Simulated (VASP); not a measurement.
## TiB2: single point with PBE

Crystal: TiB2.

```
CELL_PARAMETERS angstrom
2.99994 0.00000 0.00000
-1.49997 2.59802 0.00000
0.00000 0.00000 3.17289
ATOMIC_POSITIONS crystal
Ti 0.00000 0.00000 0.00000
B 0.33333 0.66667 0.50000
B 0.66667 0.33333 0.50000
```

- Program: VASP 6.6.1
- Task: single point
- Functional: PBE
- Potentials or basis: VASP PAW PBE potentials, release 64 (Ti_sv, B)
- Cutoff: 500 eV
- k mesh: 8 × 8 × 6
- Occupations: gaussian, width 0.1 eV
- Spin: no spin polarisation

The pressure is 10.2 GPa. The band gap on the k mesh is zero (bands 9 and 10 overlap by 0.39 eV).

Levels at points of the mesh, in eV from the Fermi level:
| k point | band 7 | band 8 | band 9 | band 10 | band 11 | band 12 |
| --- | --- | --- | --- | --- | --- | --- |
| (0.00, 0.00, 0.00) | -2.83 | -2.35 | -2.29 | 1.90 | 1.90 | 3.78 |
| (0.50, 0.00, 0.00) | -3.44 | -3.38 | -2.47 | 1.32 | 2.76 | 3.28 |
| (0.00, 0.00, 0.50) | -0.68 | -0.68 | -0.33 | -0.33 | 0.36 | 0.36 |
| (0.50, 0.00, 0.50) | -4.90 | -4.05 | -3.26 | 2.57 | 2.96 | 4.68 |

It used 11 s of CPU time on 1 thread of Intel(R) Xeon(R) Processor (Emerald Rapids), on a shared host.

Caveat: the cell stands under pressure.
